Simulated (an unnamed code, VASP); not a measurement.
**One calculation of CrBrO, two programs**

The input POSCAR:

```
CrBrO
1.0
    3.9197836400      0.0000000000      0.0000000000
    0.0000000000      3.2795083400      0.0000000000
    0.0000000000      0.0000000000      8.4828866800
Cr O Br
2 2 2
Direct
    0.2500000000      0.2500000000      0.1020000000
    0.7500000000      0.7500000000      0.8980000000
    0.2500000000      0.7500000000      0.9650000000
    0.7500000000      0.2500000000      0.0350000000
    0.2500000000      0.7500000000      0.3200000000
    0.7500000000      0.2500000000      0.6800000000
```

File INCAR.step1:

```
PREC = Accurate ; ENCUT = 520
ISMEAR = 1 ; SIGMA = 0.0126
LREAL = F ; LASPH = T
NELM = 150 ; ISPIN = 2
MAGMOM = 3 -3 0 0 0 0 ; LMAXMIX = 4
LDAU = T ; LDAUTYPE = 1
LDAUL = 2 -1 -1 ; LDAUU = 2.24 0 0
LDAUJ = 0.8 0 0 ; NBANDS = 38
GGA = PE ; ALGO = Normal
EDIFF = 1E-4 ; LWAVE = T
LCHARG = F
```

INCAR.step2

```
PREC = Accurate ; ENCUT = 520
EDIFF = 1E-6 ; ISMEAR = 1
SIGMA = 0.0126 ; LREAL = F
LASPH = T ; NELM = 150
ALGO = Normal ; ISIF = 2
LWAVE = F ; LCHARG = F
ISPIN = 2 ; MAGMOM = 3 -3 0 0 0 0
LORBIT = 11 ; LMAXMIX = 4
LDAU = T ; LDAUTYPE = 1
LDAUL = 2 -1 -1 ; LDAUU = 2.24 0 0
LDAUJ = 0.8 0 0 ; LDAUPRINT = 1
METAGGA = R2SCAN ; LMIXTAU = T
NBANDS = 38 ; ISTART = 1
```

Contents of KPOINTS:

```
Automatic mesh
0
Gamma
  5 6 3
```

Input for the unnamed code:

```yaml
crystal:
  lattice:
    - [3.91978364, 0.0, 0.0]
    - [0.0, 3.27950834, 0.0]
    - [0.0, 0.0, 8.48288668]
  atoms:
    - { symbol: Cr, position: [0.25, 0.25, 0.102], spin: 3.0 }
    - { symbol: Cr, position: [0.75, 0.75, 0.898], spin: -3.0 }
    - { symbol: O, position: [0.25, 0.75, 0.965] }
    - { symbol: O, position: [0.75, 0.25, 0.035] }
    - { symbol: Br, position: [0.25, 0.75, 0.32] }
    - { symbol: Br, position: [0.75, 0.25, 0.68] }
kpoints:
  mp_grid: { grid: [5, 6, 3], shift: [0, 0, 0] }
magnetization:
  spin_polarized: true
scf:
  occupations: { method: methfessel_paxton, width: 0.0126 }
  lower_state_search: "off"
  max_iter: 200
hamiltonian:
  pseudopotentials: { kind: paw }
  xc: r2scan
  hubbard:
    projectors: atomic
    sites: [{ species: Cr, l: d, u: 2.24, j: 0.8 }]
basis:
  ecutwfc: 500
  fft_grid_basis: typed
output:
  forces: true
  stress: true
  eigenvalues: true
  bader: true
  populations: true
  elf: true
  write_potential: true
  volumetric_format: npy
  dos:
    e_range: [-12, 8]
    de: 0.05
    projected: { site_lists: { Br: [Br], Cr: [Cr], O: [O] } }
checkpoint:
  read: saved_state
```

Alike in both runs: task single point; functional r2SCAN; k mesh 5 × 6 × 3; occupations methfessel-paxton of order 1, width 0.0126 eV; collinear spin; Hubbard terms Cr d U = 2.24 eV, J = 0.8 eV.

|  | VASP | unnamed code |
| --- | --- | --- |
| version | VASP 6.6.1 | unnamed code |
| potentials or method | VASP PAW PBE potentials, release 64 (Cr_pv, O, Br) | PAW plane waves |
| plane-wave cutoff (eV) | 520 | 500 |
| valence electrons in the cell | 50 | 54 |

|  | VASP | unnamed code | unnamed code less VASP |
| --- | --- | --- | --- |
| gap on the k mesh at the Fermi level (eV) | 1.71 | 2.19 | +0.480 |
| pressure (GPa) | 0.6 | 0.3 | -0.32 |
| traceless stress, the component that is largest in VASP (GPa) | -3.47 | -3.46 | +0.003 |
| rms of the force components (eV/Å) | 0.418 | 0.418 | 0.0000 |
| net moment per atom (μB) | 0.00 | 0.00 | 0.000 |
| size of the moment on the site where the two differ most (μB) | 2.81 | 2.43 | -0.386 |

VASP's potentials were made for PBE, not for r2SCAN. Site moments also hang on the region over which each program counts them. The programs project onto different local orbitals, so the same U acts differently, and such runs can settle in different states. Atom by atom the forces differ by 0.038 eV/Å (rms over components). VASP's potentials hold 50 valence electrons a cell and the unnamed code's 54, so a difference there can come from the potentials and not from the codes. The unnamed code's warnings: stability check not made.
